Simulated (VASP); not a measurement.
# TiSi8O16 (a cell with a defect) in VASP: a series of runs

The runs below take TiSi8O16 (a cell with a defect) through single point, with PBE.

Everything below comes from runs of VASP 6.6.1. Logs are shortened: lines on timing, memory, paths and dates and some standing lists are left out, and cuts for length are marked.

## (1) The cell of the first run

The cell holds a defect, 25 atoms: a = 8.726 Å, b = 8.726 Å, c = 7.186 Å, α = 65.69°, β = 65.69°, γ = 48.63°.

## (2) Single point, PBE

The input, INCAR:

```
SYSTEM = TiSi8O16
  PREC = Accurate
  ENCUT = 520
  EDIFF = 1E-6
  ISMEAR = -1
  SIGMA = 0.01
  LREAL = .FALSE.
  LASPH = .TRUE.
  NELM = 120
  ALGO = Normal
  ISIF = 2
  LWAVE = .FALSE.
  LCHARG = .FALSE.
  GGA = PE
  NBANDS = 88
  GGA_COMPAT = .FALSE.
```

The input, KPOINTS:

```
regular mesh
0
G
  1 1 1
  0 0 0
```

The input, POSCAR:

```
TiSi8O16
1.0
    0.0000000000      5.0813926894      7.0944098913
    5.0813926894      0.0000000000      7.0944098913
    5.0813926894      5.0813926894      0.0000000000
Si O Ti
8 16 1
Direct
    0.2976798674      0.2164375981      0.3936068298
    0.7370916028      0.7519274255      0.9656870843
    0.1104986361      0.6679906743      0.0760962975
    0.5258168445      0.1831775761      0.6385410571
    0.5050804351      0.8156444371      0.4026200642
    0.8627137930      0.3446244126      0.9316801291
   -0.0583655221      0.0162738129      0.3101399282
    0.5179276886      0.5017365468      0.7724159363
    0.0189498313      0.1890254812      0.7703682274
    0.5916800256      0.7276717962      0.1905043535
    0.5025747015      0.3479760199      0.7220422423
    1.0318113788      0.8288532866      0.2075697924
    0.3159380390      0.2815281769      0.5706550040
    0.9195616658      0.7438839972      0.9924109788
    0.0739362989      0.9239229061      0.4817135262
    0.6332203706      0.3994563539      0.9641299944
   -0.0459382458      0.2048777577      0.1447068405
    0.6373183694      0.5916404837      0.5729349483
    0.5416292675      0.0010668515      0.3232865873
    0.8460414710      0.5572720565      0.8618493170
    0.2689704385      0.7026339013      0.8518764495
    0.7025383288      0.1258204258      0.4283835672
    0.2372884997      0.4249474150      0.1928619754
    0.5912635159      0.9727501047      0.8196420577
    0.1426657189     -0.0024119520      0.6162172644
```

Potentials or basis: VASP PAW PBE potentials, release 64 (Si, O, Ti_sv).

Started as:

```bash
cat potpaw_PBE.64/Si/POTCAR potpaw_PBE.64/O/POTCAR potpaw_PBE.64/Ti_sv/POTCAR > POTCAR
mpirun -np 1 vasp_gam > vasp.out
```

OUTCAR:

```text
SYSTEM = TiSi8O16
   PREC = Accurate
   ENCUT = 520
   EDIFF = 1E-6
   ISMEAR = -1
   LREAL = .FALSE.
   LASPH = .TRUE.
   NELM = 120
   ISIF = 2
   GGA = PE

 ion  position               nearest neighbor table
   1  0.298  0.216  0.394-  13 1.69  23 1.69  19 1.71   5 2.66  25 2.67   4 2.97
   2  0.737  0.752  0.966-  24 1.62  10 1.63  14 1.63  20 1.63   5 3.00   6 3.04
   3  0.110  0.668  0.076-  14 1.62  12 1.62  23 1.62  21 1.71   8 2.98
   4  0.526  0.183  0.639-  22 1.61  13 1.63  24 1.63  11 1.64   1 2.97   7 3.11
   5  0.505  0.816  0.403-  10 1.65  19 1.68  18 1.69  25 2.50   1 2.66   8 2.90   2 3.00
   6  0.863  0.345  0.932-   9 1.61  17 1.63  20 1.63  16 1.65   8 2.89   7 2.93   2 3.04
   7  0.942  0.016  0.310-  22 1.60  15 1.62  12 1.63  17 1.63   6 2.93   4 3.11
   8  0.518  0.502  0.772-  11 1.62  16 1.63  18 1.64  21 1.70   6 2.89   5 2.90   3 2.98
   9  0.019  0.189  0.770-   6 1.61  25 1.83
  10  0.592  0.728  0.191-   2 1.63   5 1.65
  11  0.503  0.348  0.722-   8 1.62   4 1.64
  12  0.032  0.829  0.208-   3 1.62   7 1.63
  13  0.316  0.282  0.571-   4 1.63   1 1.69
  14  0.920  0.744  0.992-   3 1.62   2 1.63
  15  0.074  0.924  0.482-   7 1.62  25 1.79
  16  0.633  0.399  0.964-   8 1.63   6 1.65
  17  0.954  0.205  0.145-   6 1.63   7 1.63
  18  0.637  0.592  0.573-   8 1.64   5 1.69
  19  0.542  0.001  0.323-   5 1.68   1 1.71
  20  0.846  0.557  0.862-   6 1.63   2 1.63
  21  0.269  0.703  0.852-   8 1.70   3 1.71  25 2.21
  22  0.703  0.126  0.428-   7 1.60   4 1.61
  23  0.237  0.425  0.193-   3 1.62   1 1.69
  24  0.591  0.973  0.820-   2 1.62   4 1.63
  25  0.143  0.998  0.616-  15 1.79   9 1.83  21 2.21   5 2.50   1 2.67

  LATTYP: Found a body centered tetragonal cell.
 ALAT       =     7.1861744571
 C/A-ratio  =     1.9744608021

  Lattice vectors:

 A1 = (  -5.0813926894,   0.0000000000,   7.0944098913)
 A2 = (   5.0813926894,   0.0000000000,   7.0944098913)
 A3 = (   0.0000000000,   5.0813926894,  -7.0944098913)

Analysis of symmetry for initial positions (statically):
=====================================================================
 Subroutine PRICEL returns:
 Original cell was already a primitive cell.

 Routine SETGRP: Setting up the symmetry group for a
 body centered tetragonal supercell.

 Subroutine GETGRP returns: Found  1 space group operations
 (whereof  1 operations were pure point group operations)
 out of a pool of 16 trial point group operations.

The static configuration has the point symmetry C_1 .

Analysis of symmetry for dynamics (positions and initial velocities):
=====================================================================
 Subroutine PRICEL returns:
 Original cell was already a primitive cell.

 Routine SETGRP: Setting up the symmetry group for a
 body centered tetragonal supercell.

 Subroutine GETGRP returns: Found  1 space group operations
 (whereof  1 operations were pure point group operations)
 out of a pool of 16 trial point group operations.

The dynamic configuration has the point symmetry C_1 .

 Subroutine INISYM returns: Found  1 space group operations
 (whereof  1 operations are pure point group operations),
 and found     1 'primitive' translations

----------------------------------------------------------------------------------------

                                     Primitive cell

  volume of cell :     366.3632

  direct lattice vectors                    reciprocal lattice vectors
     0.000000000  5.081392689  7.094409891    -0.098398221  0.098398221  0.070478025
     5.081392689  0.000000000  7.094409891     0.098398221 -0.098398221  0.070478025
     5.081392689  5.081392689  0.000000000     0.098398221  0.098398221 -0.070478025

  length of vectors
     8.726465686  8.726465686  7.186174457     0.155985806  0.155985806  0.155985806

  position of ions in fractional coordinates (direct lattice)
     0.297679867  0.216437598  0.393606830
     0.737091603  0.751927425  0.965687084
     0.110498636  0.667990674  0.076096298
     0.525816844  0.183177576  0.638541057
     0.505080435  0.815644437  0.402620064
     0.862713793  0.344624413  0.931680129
[... 17 lines left out ...]
     0.591263516  0.972750105  0.819642058
     0.142665719  0.997588048  0.616217264

  ion indices of the primitive-cell ions
   primitive index   ion index
                 1           1
                 2           2
                 3           3
                 4           4
                 5           5
                 6           6
[... 17 lines left out ...]
                24          24
                25          25

----------------------------------------------------------------------------------------

 KPOINTS: regular mesh

Automatic generation of k-mesh.
 Grid dimensions read from file:
 generate k-points for:    1    1    1

 Generating k-lattice:

  Cartesian coordinates                     Fractional coordinates (reciprocal lattice)
    -0.098398221  0.098398221  0.070478025     1.000000000  0.000000000  0.000000000
     0.098398221 -0.098398221  0.070478025     0.000000000  1.000000000  0.000000000
     0.098398221  0.098398221 -0.070478025    -0.000000000 -0.000000000  1.000000000

  Length of vectors
     0.155985806  0.155985806  0.155985806

  Shift w.r.t. Gamma in fractional coordinates (k-lattice)
     0.000000000  0.000000000  0.000000000

 Subroutine IBZKPT returns following result:
 ===========================================

 Found      1 irreducible k-points:

 Following reciprocal coordinates:
            Coordinates               Weight
  0.000000  0.000000  0.000000      1.000000
   k-points           NKPTS =      1   k-points in BZ     NKDIM =      1   number of bands    NBANDS=     88
   number of dos      NEDOS =    301   number of ions     NIONS =     25
   total plane-waves  NPLWV = 264600
   dimension x,y,z NGX =    70 NGY =   70 NGZ =   54
   dimension x,y,z NGXF=   140 NGYF=  140 NGZF=  108
   ions per type =               8  16   1
   NGX,Y,Z   is equivalent  to a cutoff of  13.34, 13.34, 12.49 a.u.
   NGXF,Y,Z  is equivalent  to a cutoff of  26.67, 26.67, 24.98 a.u.
 SYSTEM =  TiSi8O16
   PREC   = accura    normal or accurate (medium, high low for compatibility)
   ISTART =      0    job   : 0-new  1-cont  2-samecut
   ICHARG =      2    charge: 1-file 2-atom 10-const
   ISPIN  =      1    spin polarized calculation?
   LNONCOLLINEAR =      F non collinear calculations
   LSORBIT =      F    spin-orbit coupling
   LASPH  =      T    aspherical Exc in radial PAW
   ENCUT  =  520.0 eV  38.22 Ry    6.18 a.u.  16.23 16.23 13.36*2*pi/ulx,y,z
   NELM   =    120;   NELMIN=  2; NELMDL= -5     # of ELM steps
   EDIFF  = 0.1E-05   stopping-criterion for ELM
   LREAL  =      F    real-space projection
   EDIFFG = 0.1E-04   stopping-criterion for IOM
   NSW    =      0    number of steps for IOM
   IBRION =     -1    ionic relax: 0-MD 1-quasi-New 2-CG
   NFREE  =      0    steps in history (QN), initial steepest desc. (CG)
   ISIF   =      2    stress and relaxation
   ISYM   =      2    0-nonsym 1-usesym 2-fastsym
   POTIM  = 0.5000    time-step for ionic-motion
   TEBEG  =    0.0;   TEEND  =   0.0 temperature during run
   PSTRESS=    0.0 pullay stress
   NELECT =     140.0000    total number of electrons
   NUPDOWN=      -1.0000    fix difference up-down
   EMIN   =  10.00;   EMAX   =-10.00  energy-range for DOS
   EFERMI =   0.00;   METHOD = LEGACY
   ISMEAR =    -1;   SIGMA  =   0.01  broadening in eV -4-tet -1-fermi 0-gaus
   EFERMI_NEDOS =   21; number of points for ismear=-14 and -15
   IALGO  =     38    algorithm
   IMIX   =      4    mixing-type and parameters
     AMIX     =   0.40;   BMIX     =  1.00
     AMIX_MAG =   1.60;   BMIX_MAG =  1.00
  volume/ion in A,a.u.               =      14.65        98.89
  Fermi-wavevector in a.u.,A,eV,Ry     =   1.187992  2.244980 19.202248  1.411325
  Thomas-Fermi vector in A             =   2.324131
   LORBIT       =      0    0 simple, 1 ext, 2 COOP (PROOUT), +10 PAW based schemes
   GGA     = PE    functional components
   LHFCALC =     F    Hartree Fock is set to
   AEXX    =    0.0000 exact exchange contribution
   IVDW    =     0    specifies the selected vdW correction
   LEPSILON=     F    determine dielectric tensor
   LRPA    =     F    only Hartree local field effects (RPA)
 non-spin polarized calculation
  energy-cutoff  :      520.00
  volume of cell :      366.36
 maximum number of plane-waves:      4932
 NGX is ok and might be reduce to    70

 number of electron     140.0000011 magnetization

 Free energy of the ion-electron system (eV)
  ---------------------------------------------------
  ext. energy  EPLUGINS =         0.00000000
  ---------------------------------------------------
  free energy    TOTEN  =      -194.16764847 eV

  energy without entropy =     -194.16764847  energy(sigma->0) =     -194.16764847

 E-fermi :   3.1227     XC(G=0):  -8.5672

 val. band max:        2.7393940134   @ k =   0.0000   0.0000   0.0000
 cond. band min:       4.3908358108   @ k =   0.0000   0.0000   0.0000
 fundamental gap:      1.6514417974
 Fermi energy:         3.1227016340

 k-point     1 :       0.0000    0.0000    0.0000
  band No.  band energies     occupation
      1     -54.3279      2.00000
      2     -31.0438      2.00000
      3     -30.5529      2.00000
      4     -30.3668      2.00000
      5     -18.9797      2.00000
      6     -18.3048      2.00000
[... 74 lines left out ...]
     81       9.0822      0.00000
     82       9.1293      0.00000
 [bands above 82 left out]

------------------------ aborting loop because EDIFF is reached ----------------------------------------

  FORCE on cell =-STRESS in cart. coord.  units (eV):
  Direction    XX          YY          ZZ          XY          YZ          ZX
  --------------------------------------------------------------------------------------
  -------------------------------------------------------------------------------------
  Total        3.4969533      4.3755971      0.4935932      1.4556735      4.4798081     -7.1327058
  in kB       15.2928570     19.1353372      2.1585790      6.3659433     19.5910723    -31.1927098
  external PRESSURE =      12.1955911 kB  Pullay stress =       0.0000000 kB

 VOLUME and BASIS-vectors are now :
 -----------------------------------------------------------------------------
  energy-cutoff  :      520.00
  volume of cell :      366.36
      direct lattice vectors                 reciprocal lattice vectors
     0.000000000  5.081392689  7.094409891    -0.098398221  0.098398221  0.070478025
     5.081392689  0.000000000  7.094409891     0.098398221 -0.098398221  0.070478025
     5.081392689  5.081392689  0.000000000     0.098398221  0.098398221 -0.070478025

 POSITION                                       TOTAL-FORCE (eV/Angst)
 -----------------------------------------------------------------------------------
      3.09988      3.51270      3.64736         0.061833     -0.079806      0.066430
      8.72787      8.65249     10.56371        -0.011800     -0.027767      0.046531
      3.78100      0.94816      5.52292         0.020490     -0.014537     -0.007716
      4.17548      5.91656      5.02990         0.039929      0.033427      0.002961
      6.19048      4.61238      9.36976        -0.100275      0.026842     -0.035255
      6.48540      9.11802      8.56535         0.017920      0.046305      0.023089
[... 17 lines left out ...]
      9.10785      7.16937     11.09575        -0.013394      0.018911      0.015782
      8.20038      3.85618      8.08943         0.000953      0.065320      0.046563
 -----------------------------------------------------------------------------------
    total drift:                               -0.000119     -0.000366     -0.000056

  FREE ENERGIE OF THE ION-ELECTRON SYSTEM (eV)
  ---------------------------------------------------
  free  energy   TOTEN  =      -194.1676484692 eV

  energy  without entropy=     -194.1676484692  energy(sigma->0) =     -194.16764847
```

It took 2.1 min on 1 thread of Intel Xeon 8481C, shared host; peak memory 0.52 GiB.

Results:

* Free energy: -194.1676 eV
* Pressure: 1.2 GPa
* Largest force: 0.121 eV/Å

Forces in eV/Å, atoms in the order of the input:
```
Si   0.062 -0.080  0.066
Si  -0.012 -0.028  0.047
Si   0.020 -0.015 -0.008
Si   0.040  0.033  0.003
Si  -0.100  0.027 -0.035
Si   0.018  0.046  0.023
Si  -0.051 -0.004 -0.012
Si   0.007  0.000 -0.068
O   -0.043 -0.008  0.005
O    0.028 -0.021 -0.003
O    0.003 -0.009 -0.025
O   -0.004  0.019  0.012
O   -0.012 -0.006 -0.037
O    0.020  0.025 -0.019
O   -0.034  0.004 -0.081
O   -0.001  0.012 -0.001
O    0.025 -0.032  0.034
O    0.013 -0.016  0.044
O    0.036 -0.007 -0.026
O   -0.013 -0.003 -0.024
O    0.005 -0.048  0.044
O    0.019 -0.006  0.023
O   -0.015  0.031 -0.022
O   -0.013  0.019  0.016
Ti   0.001  0.065  0.047
```

Stress tensor (GPa, compression positive):
```
 1.53  0.64 -3.12
 0.64  1.91  1.96
-3.12  1.96  0.22
```

Levels at points of the mesh, in eV from the Fermi level:
| k point | band 66 | band 67 | band 68 | band 69 | band 70 | band 71 | band 72 | band 73 | band 74 | band 75 |
| --- | --- | --- | --- | --- | --- | --- | --- | --- | --- | --- |
| (0.00, 0.00, 0.00) | -3.02 | -2.85 | -2.82 | -1.44 | -0.38 | 1.27 | 1.47 | 1.99 | 2.99 | 3.27 |

Caveat: the k points lie up to 0.98 Å⁻¹ apart, too coarse for converged energies, forces and pressures.

## (3) Single point, PBE, collinear spin

The input, INCAR:

```
SYSTEM = TiSi8O16
  ALGO = Normal
  EDIFF = 1E-6
  ENCUT = 520
  GGA = PE
  GGA_COMPAT = .False.
  ISIF = 2
  ISMEAR = -1
  ISPIN = 2
  LASPH = .True.
  LCHARG = .False.
  LMAXMIX = 4
  LORBIT = 11
  LREAL = .False.
  LWAVE = .False.
  MAGMOM = 0 0 0 0 0 0 0 0 -0.01 0 0 0 0 -0.01 -0.01 -0.01 0 0 0 0 0 -0.01 0 0 0.81
  NBANDS = 92
  NELECT = 137.0
  NELM = 200
  NUPDOWN = 1.0
  PREC = Accurate
  SIGMA = 0.01
```

The input, KPOINTS:

```
k-points
0
Gamma
  1 1 1
  0 0 0
```

The input, POSCAR:

```
TiSi8O16
1.0
    0.0000000000      5.0813926894      7.0944098913
    5.0813926894      0.0000000000      7.0944098913
    5.0813926894      5.0813926894      0.0000000000
Si O Ti
8 16 1
Direct
    0.2530793506      0.2498437390      0.4424929194
    0.7533649529      0.7501508789      0.9482508848
    0.0898803040      0.6654257355      0.1277876649
    0.5561649480      0.1752873790      0.6389884665
    0.4395794347      0.8281356185      0.3751804367
    0.9241547140      0.3274716567      0.8720523469
    0.0000842663      0.0017063629      0.2995917585
    0.5009936103      0.4943521218      0.7926586446
    0.0956299097      0.2040887719      0.6665612197
    0.6098461061      0.7251223671      0.1746723064
    0.4660012323      0.3476726647      0.7603849338
    0.9971075445      0.8357120042      0.2592071380
    0.4005825632      0.2742058722      0.4923350406
    0.9281676084      0.7894045060      0.9521971707
    0.1822652680      0.9082840704      0.4269387406
    0.7437702077      0.3180091081      0.8497255357
   -0.0017427218      0.1701046380      0.0900574806
    0.5143518122      0.6609962905      0.5875482073
    0.3983891761      0.0451170166      0.3453617873
    0.8786582924      0.5445171212      0.8510648598
    0.3064036000      0.6281433462      0.9694290536
    0.8070197996      0.1099979107      0.5092688439
    0.1061640215      0.4607105899      0.2842143639
    0.6084238443      0.9563199750      0.7909306617
   -0.0246563446      0.0291940575      0.7049666715
```

Potentials or basis: VASP PAW PBE potentials, release 64 (Si, O, Ti_sv).

Started as:

```bash
cat potpaw_PBE.64/Si/POTCAR potpaw_PBE.64/O/POTCAR potpaw_PBE.64/Ti_sv/POTCAR > POTCAR
mpirun -np 1 vasp_gam > vasp.out
```

Wall time 4.5 min (1 thread of Intel Xeon 8481C, shared host); peak memory 0.74 GiB.

Results (log left out):

| Quantity | Value |
| --- | --- |
| Free energy | -205.8632 eV |
| Largest force | 0.124 eV/Å |
| Net moment | 1.00 μB per cell |
| Site moments | Si +0.00; O -0.01, -0.00, +0.00 (each value once); Ti +0.91 μB |
| Valence electrons inside the program's atomic spheres | Si 1.55, 1.50, 1.52, 1.57, 1.54, 1.53, 1.56 (each value once); O 5.13, 5.20, 5.23, 5.21, 5.08, 5.12, 5.14, 5.22, 5.19 (each value once); Ti 9.85 |

Forces on the atoms (eV/Å):
```
Si  -0.002  0.000  0.010
Si  -0.024 -0.011 -0.015
Si   0.053 -0.003  0.000
Si   0.017 -0.025  0.006
Si  -0.024  0.019 -0.018
Si  -0.003  0.024 -0.005
Si   0.026  0.014 -0.004
Si   0.004  0.032  0.017
O    0.005 -0.037  0.000
O    0.012 -0.002  0.004
O   -0.010 -0.009  0.003
O   -0.052  0.000 -0.030
O   -0.008  0.001 -0.028
O   -0.009  0.025  0.025
O   -0.017 -0.018  0.009
O    0.021 -0.047  0.022
O   -0.024 -0.041  0.015
O   -0.006 -0.015 -0.004
O    0.013 -0.009  0.005
O    0.037 -0.006  0.010
O   -0.023  0.008 -0.007
O   -0.025 -0.051  0.039
O    0.001  0.026 -0.011
O   -0.003  0.028  0.020
Ti   0.040  0.098 -0.065
```

Caveat: the k points lie up to 0.98 Å⁻¹ apart, too coarse for converged energies, forces and pressures; the cell carries a net charge on a neutralising background, which shifts energy and pressure; the cell is charged against a uniform background, so pressure and absolute levels hang on convention; the total moment is fixed, so each spin has its own Fermi level and the state may be an excited one.
